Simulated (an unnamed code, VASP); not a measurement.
One calculation of MoS2, two programs

```
CELL_PARAMETERS angstrom
3.16000 0.00000 0.00000
-1.58000 2.73664 0.00000
0.00000 0.00000 33.42400
ATOMIC_POSITIONS crystal
S 0.66667 0.33333 0.26927
S 0.66667 0.33333 0.36291
S 0.33333 0.66667 0.45318
S 0.33333 0.66667 0.54682
S 0.66667 0.33333 0.63709
S 0.66667 0.33333 0.73073
Mo 0.33333 0.66667 0.31609
Mo 0.66667 0.33333 0.50000
Mo 0.33333 0.66667 0.68391
```

Alike in both runs: task relaxation of the atoms; functional LDA; k mesh 12 × 12 × 1; occupations gaussian, width 0.02 eV; no spin polarisation.

```csv
,VASP,unnamed code
version,VASP 6.6.1,unnamed code
potentials or method,"VASP PAW LDA potentials, release 64 (S, Mo_sv)","scalar-relativistic, plane waves, PAW"
plane-wave cutoff (eV),520,420
valence electrons in the cell,78,78
```

```tsv
	VASP	unnamed code	unnamed code less VASP
gap on the k mesh at the Fermi level, each at its own relaxed structure (eV)	0.92	0.91	-0.014
```

LDA's correlation is that of Perdew and Zunger in VASP and of Perdew and Wang (1992) in the unnamed code. The unnamed code's warnings: slab cell height set, xc potential rough in thin density.

How long it took:

|  | VASP | unnamed code |
| --- | --- | --- |
| wall time | not given | 34 s |
| run on | 4 cores (one MPI rank each) | 8 threads |
| processor | AMD EPYC 7R13 (Zen 3) | Arm Neoverse V1 |
| launch command | `mpirun -np 4 vasp_std > vasp.out` | `dft run input.yaml --threads 8 --pin off --max-ram 24576MiB --backend cpu --events-out ev --progress --plain --runs-dir out` |

Each time is that of a single run on a shared host, so it is rough. The unnamed code's time covers its whole relaxation, of 5 steps. The unnamed code was a development build.
